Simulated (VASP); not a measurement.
Set up this calculation in VASP 6.6.1, as the native input.

```yaml
Task: single point
Functional: PBE
Dispersion: D3(BJ)
Potentials_or_basis: VASP PAW PBE potentials, release 64 (Hf_pv, S, Se)
Cutoff: 400 eV
k_mesh: 9 × 9 × 1
Occupations: gaussian, width 0.02 eV
Spin: no spin polarisation
Dipole_correction: yes
Further_INCAR_settings: ALGO = Normal; EDIFF = 1e-06; NBANDS = 18; NELMDL = -8
```

The structure of HfSeS lies in POSCAR:

```
HfSeS
1.0
    3.9327478692      0.0000000000      0.0000000000
   -1.9663739346      3.4058595614      0.0000000000
    0.0000000000      0.0000000000     32.0000000000
Hf S Se
1 1 1
Direct
    0.0000000000      0.0000000000      0.5026422153
    0.3333333333      0.6666666667      0.5423576019
    0.6666666667      0.3333333333      0.4550001827
```

This cell differs from its parent crystal: biaxial strain +0.070, then relaxed in part.

The input as run:

INCAR

```
ALGO = Normal
DIPOL = 0.5 0.5 0.500
EDIFF = 1E-6
ENCUT = 400
GGA = PE
GGA_COMPAT = False
IDIPOL = 3
ISIF = 2
ISMEAR = 0
IVDW = 12
LASPH = True
LCHARG = False
LDIPOL = True
LREAL = False
LWAVE = False
NBANDS = 18
NELM = 120
NELMDL = -8
PREC = Accurate
SIGMA = 0.02
```

KPOINTS

```
k-points
0
Gamma
  9 9 1
```

Potentials or basis: VASP PAW PBE potentials, release 64 (Hf_pv, S, Se).

The run is started by

```sh
$ cat potpaw_PBE.64/Hf_pv/POTCAR potpaw_PBE.64/S/POTCAR potpaw_PBE.64/Se/POTCAR > POTCAR
$ mpirun -np 1 vasp_std > vasp.out
```

Results of the run:

```yaml
Largest_force: 0.052 eV/Å
Band_gap_on_the_k_mesh: 1.49 eV (least direct gap 1.76 eV)
Dispersion_energy_per_atom: -0.213 eV
```

Caveat: the cell differs from its parent crystal (biaxial strain +0.070, then relaxed in part); spin-orbit coupling is left out, which moves the levels of the heavy elements.

Wall time 2.2 min on 1 thread of Intel Xeon 8481C (shared host), peak memory 0.46 GiB.
